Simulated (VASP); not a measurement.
Set up this calculation in VASP 6.6.1, as the native input.

* Task: single point
* Functional: PBEsol
* Potentials or basis: VASP PAW PBE potentials, release 64 (V_sv, N)
* Cutoff: 520 eV
* k mesh: 4 × 4 × 4
* Occupations: gaussian, width 0.1 eV
* Spin: no spin polarisation
* Dipole correction: no
* Further INCAR settings: ALGO = Normal; EDIFF = 1e-06; NBANDS = 32

The structure of VN2 lies in POSCAR:

```
VN2
1.0
   -2.1507500000      2.1507500000      2.4913500000
    2.1507500000     -2.1507500000      2.4913500000
    2.1507500000      2.1507500000     -2.4913500000
V N
2 4
Direct
    0.2500000000      0.2500000000      0.0000000000
    0.7500000000      0.7500000000      0.0000000000
    0.1151000000      0.6151000000      0.7302000000
    0.6151000000      0.8849000000      0.5000000000
    0.8849000000      0.3849000000      0.2698000000
    0.3849000000      0.1151000000      0.5000000000
```

These files were run (other wordings do the same):

INCAR

```
  ALGO = Normal
  EDIFF = 1E-6
  ENCUT = 520
  GGA = PS
  ISIF = 2
  ISMEAR = 0
  LASPH = T
  LCHARG = F
  LREAL = F
  LWAVE = F
  NBANDS = 32
  NELM = 100
  PREC = Accurate
  SIGMA = 0.1
```

KPOINTS

```
k-points
0
Gamma
  4 4 4
```

Potentials or basis: VASP PAW PBE potentials, release 64 (V_sv, N).

The run is started by

```sh
$ cat potpaw_PBE.64/V_sv/POTCAR potpaw_PBE.64/N/POTCAR > POTCAR
$ mpirun -np 1 vasp_std > vasp.out
```

It gave:

```
Pressure               : -11.0 GPa
Largest force          : 0.435 eV/Å
Band gap on the k mesh : zero (band 23 reaches 11.54 eV, above the bottom of band 24 at 11.23 eV)
```

Caveat: the k points lie up to 0.52 Å⁻¹ apart; the PAW data sets were made with another functional, which shifts forces and pressure a little; the run has no spin polarisation.

Run time: 15 s on 1 thread of AMD EPYC 9R45 96-Core Processor (Zen 5), on a shared host, peak memory 0.14 GiB.
